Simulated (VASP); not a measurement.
Runs of VASP 6.6.1 on BeB. The structure is that of space group P6/mmm (No. 191), or close to it. The cells are those of the table. The cell was generated, and may not be a known phase.

| cell | k mesh | cutoff (eV) | smearing | gap on the mesh (eV) | pressure (GPa) |
| --- | --- | --- | --- | --- | --- |
| a = 2.099, b = 2.099, c = 4.066 Å, angles 90.0, 90.0, 120.0°, 2 atoms | 9 × 9 × 4 | 600 | gaussian 0.1 eV | none | 1.1 |
| a = 1.961, b = 1.961, c = 5.069 Å, angles 90.0, 90.0, 120.0°, 2 atoms | 33 × 33 × 10 | 600 | methfessel-paxton 0.1 eV | none | 0.0 |
| a = 1.961, b = 1.961, c = 5.069 Å, angles 90.0, 90.0, 120.0°, 2 atoms | 33 × 33 × 10 | 520 | gaussian 0.1 eV | none | 0.0 |
| a = 1.957, b = 1.957, c = 5.249 Å, angles 90.0, 90.0, 120.0°, 2 atoms | 9 × 9 × 4 | 600 | gaussian 0.1 eV | none | (a) |

Alike in all rows: task single point; level PBE; potentials or basis VASP PAW PBE potentials, release 64 (Be, B); no spin polarisation.

Problem. Fill in the values left out.

Solution. (a) 0.1.

Caveats: some runs use coarse meshes; an odd number of electrons without spin polarisation forces a metal; a magnetic or distorted state may lie lower.

A gap of «none» marks levels without a gap at the run's occupations.

Run times: 4 timed runs behind this (PBE single point; inputs of 2 atoms) took 6.3 to 57 s of wall time each, on one MPI rank of various Intel Xeon processors. Launch command: `mpirun -np 1 vasp_std > vasp.out`. The hosts were shared, so the times are rough.
